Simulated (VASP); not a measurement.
Input of a VASP 6.6.1 run:

INCAR

```
PREC = Accurate ; ENCUT = 520
EDIFF = 1E-6 ; ISMEAR = 0
SIGMA = 0.05 ; LREAL = F
LASPH = T ; NELM = 60
ALGO = Normal ; ISIF = 2
LWAVE = F ; LCHARG = F
GGA = PS ; NBANDS = 21
```

KPOINTS

```
Automatic mesh
0
Gamma
  9 9 6
```

Contents of POSCAR:

```
CdH2O2
1.0
    3.8398216553      0.0000000000      0.0000000000
   -1.9199108277      3.3253830995      0.0000000000
    0.0000000000      0.0000000000      4.3969790700
Cd H O
1 2 2
Direct
    0.3333333333      0.6666666667      0.9873000000
    0.0000000000      0.0000000000      0.0080770000
    0.6666666667      0.3333333333      0.4318850000
    0.0000000000      0.0000000000      0.7861940000
    0.6666666667      0.3333333333      0.2118940000
```

Potentials or basis: VASP PAW PBE potentials, release 64 (Cd, H, O).

Command:

```sh
$ cat potpaw_PBE.64/Cd/POTCAR potpaw_PBE.64/H/POTCAR potpaw_PBE.64/O/POTCAR > POTCAR
$ mpirun -np 1 vasp_std > vasp.out
```

Task: Estimate the largest force.

Result: 0.965 eV/Å.

Task: Predict the band gap on the k mesh.

Result: 1.13 eV (least direct gap 1.67 eV).

Task: Predict the pressure.

Result: -2.7 GPa.

Forces on the atoms (eV/Å):
```
Cd   0.000  0.000 -0.054
H    0.000  0.000  0.707
H    0.000  0.000  0.653
O    0.000  0.000 -0.341
O    0.000  0.000 -0.965
```

Caveat: the cell differs from its parent crystal (strain -0.0100 x Voigt [0, 0, 1, 0, 0, 0]); the stress differs along the axes, from -5 to 2 GPa; the PAW data sets were made with another functional, which shifts forces and pressure a little. A k mesh can miss the band edges.

Timing: the PBEsol single point behind this (5 atoms in its input) took 71 s (wall time) on one MPI rank of Intel Xeon 6975P-C (Granite Rapids). The host was shared with other jobs, which can slow a run.
